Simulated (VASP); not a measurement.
Set up this calculation in VASP 6.6.1, as the native input.

```
Task                   : single point
Functional             : PBE
Potentials or basis    : VASP PAW PBE potentials, release 64 (Ga_d, Si, S)
Cutoff                 : 500 eV
k mesh                 : 4 × 4 × 3
Occupations            : gaussian, width 0.15 eV
Spin                   : no spin polarisation
Dipole correction      : no
Further INCAR settings : ALGO = Normal; EDIFF = 1e-06; NBANDS = 26
```

The structure of Ga2SiS lies in POSCAR:

```
Ga2SiS
1.0
    3.4447747824      0.0000000000      0.0000000000
    0.0000000000      3.9221564441      0.0000000000
    0.0000000000      0.0000000000      6.5188604859
Ga Si S
2 1 1
Direct
    0.5000000000      0.0000000000      0.2638283176
    0.5000000000      0.0000000000      0.7361716824
    0.5000000000      0.5000000000      0.5000000000
    0.0000000000      0.0000000000      0.0000000000
```

The cell was generated, and may not be a known phase.

The input as run:

INCAR

```
ALGO = Normal ; EDIFF = 1E-6
ENCUT = 500 ; GGA = PE
GGA_COMPAT = F ; ISIF = 2
ISMEAR = 0 ; LASPH = T
LCHARG = F ; LREAL = F
LWAVE = F ; NBANDS = 26
NELM = 120 ; PREC = Accurate
SIGMA = 0.15
```

KPOINTS

```
k-points
0
Gamma
  4 4 3
```

Potentials or basis: VASP PAW PBE potentials, release 64 (Ga_d, Si, S).

Launch:

```console
$ cat potpaw_PBE.64/Ga_d/POTCAR potpaw_PBE.64/Si/POTCAR potpaw_PBE.64/S/POTCAR > POTCAR
$ mpirun -np 1 vasp_std > vasp.out
```

Results of the run:

```yaml
Pressure: 0.1 GPa
Largest_force: 0.019 eV/Å
Band_gap_on_the_k_mesh: zero (bands 18 and 19 overlap by 2.32 eV)
```

Caveat: the k points lie up to 0.46 Å⁻¹ apart, too coarse for converged energies and pressures of a metal.

It took 24 s on 1 thread of Intel Xeon 8481C, with other jobs on the host, peak memory 0.2 GiB.
